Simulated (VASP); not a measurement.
A run of VASP 6.6.1 is set up as follows.

File INCAR:

```
PREC = Accurate
ENCUT = 1000
EDIFF = 1E-6
ISMEAR = 0
SIGMA = 0.02
LREAL = Auto
LASPH = True
NELM = 120
ALGO = Normal
ISIF = 2
LWAVE = False
LCHARG = True
GGA = PE
IVDW = 12
LELF = True
LVHAR = True
NBANDS = 89
GGA_COMPAT = False
```

KPOINTS

```
Automatic mesh
0
Gamma
  2 2 2
  0.5 0.5 0.5
```

Contents of POSCAR:

```
C32O
1.0
    5.6709571555      0.0000000000     -3.4026574436
   -2.8677434780     -4.9298468454     -3.3594911955
   -2.8677434780      4.9298468454     -3.3594911955
C O
32 1
Direct
    0.4170853304      0.0420348227      0.5412387690
    0.6488257717      0.7755485847      0.5238738291
    0.9005165470      0.5238975309      0.5239119329
    0.4161385346      0.2911603965      0.2911632364
    0.1670350832      0.2920833199      0.5412261510
    0.6662467109      0.0420693642      0.2921245969
    0.9147995857      0.7898211734      0.2907738242
    0.4170612041      0.5412224114      0.0420184651
    0.1670107804      0.5412216868      0.2920745959
    0.6662360569      0.2921110689      0.0420761209
    0.9263834032      0.0589781300      0.0589726532
    0.4157287467      0.7898004717      0.7897870839
    0.1839303993      0.8013257315      0.0589089557
    0.6488640105      0.5238970253      0.7755539304
    0.9147922146      0.2907344821      0.7898013045
    0.1839271626      0.0589115695      0.8013299680
    0.5766633257      0.9514928658      0.4516905236
    0.8168354902      0.6918850725      0.4392021719
    0.0764805094      0.4517249471      0.4517166304
    0.5840301279      0.2094504842      0.2094425732
    0.3344102771      0.2094287872      0.4590136199
    0.8382822657      0.9657953254      0.2154908807
    0.0907364822      0.7132420045      0.2154316106
    0.5766942350      0.4517274418      0.9515038197
    0.3343848799      0.4589841714      0.2093940647
    0.8382683447      0.2154385680      0.9657730340
    0.0752220514      0.9502844140      0.9502736632
    0.5641162467      0.6918533213      0.6918492644
    0.3404204751      0.7132410631      0.9657312599
    0.8168396426      0.4392068668      0.6918851018
    0.0907283029      0.2154158711      0.7132297134
    0.3404588961      0.9657451584      0.7132442108
    0.9371408903      0.8120641860      0.8121319366
```

Potentials or basis: VASP PAW PBE potentials, release 64 (C_h, O_h).

Launch:

```bash
$ cat potpaw_PBE.64/C_h/POTCAR potpaw_PBE.64/O_h/POTCAR > POTCAR
$ mpirun -np 1 vasp_std > vasp.out
```

Predict the dispersion energy per atom.

-0.156 eV.

Estimate the pressure.

1.7 GPa.

What does it give for the largest force?

0.043 eV/Å.

Predict the band gap on the k mesh.

0.58 eV.

Forces on the atoms (eV/Å):
```
C    0.000 -0.007  0.004
C    0.003  0.007 -0.005
C   -0.005 -0.005 -0.003
C    0.002 -0.002 -0.005
C   -0.003 -0.004  0.004
C   -0.005 -0.003  0.004
C    0.001  0.005  0.002
C    0.001  0.002  0.002
C    0.003  0.002  0.003
C   -0.001 -0.006  0.003
C    0.008  0.005 -0.004
C    0.005  0.004  0.002
C   -0.007 -0.008 -0.006
C   -0.004 -0.005 -0.004
C   -0.005 -0.008  0.002
C    0.001  0.005 -0.006
C   -0.005 -0.006 -0.006
C   -0.001  0.004  0.000
C    0.012  0.004 -0.003
C   -0.001  0.004  0.008
C    0.002  0.005  0.007
C    0.006 -0.011  0.000
C    0.002 -0.004 -0.001
C   -0.005  0.012 -0.003
C   -0.002 -0.003  0.005
C   -0.001  0.004 -0.002
C    0.000  0.004 -0.039
C    0.005 -0.001 -0.002
C    0.000  0.001  0.000
C    0.003  0.003  0.000
C    0.005  0.004 -0.001
C   -0.012  0.000  0.001
O   -0.001 -0.001  0.043
```

The PBE+D3(BJ) single point behind this (33 atoms in its input) took 16 min on one MPI rank of Intel Xeon Platinum 8259CL (Skylake/Cascade Lake). The host was shared with other jobs, which can slow a run.
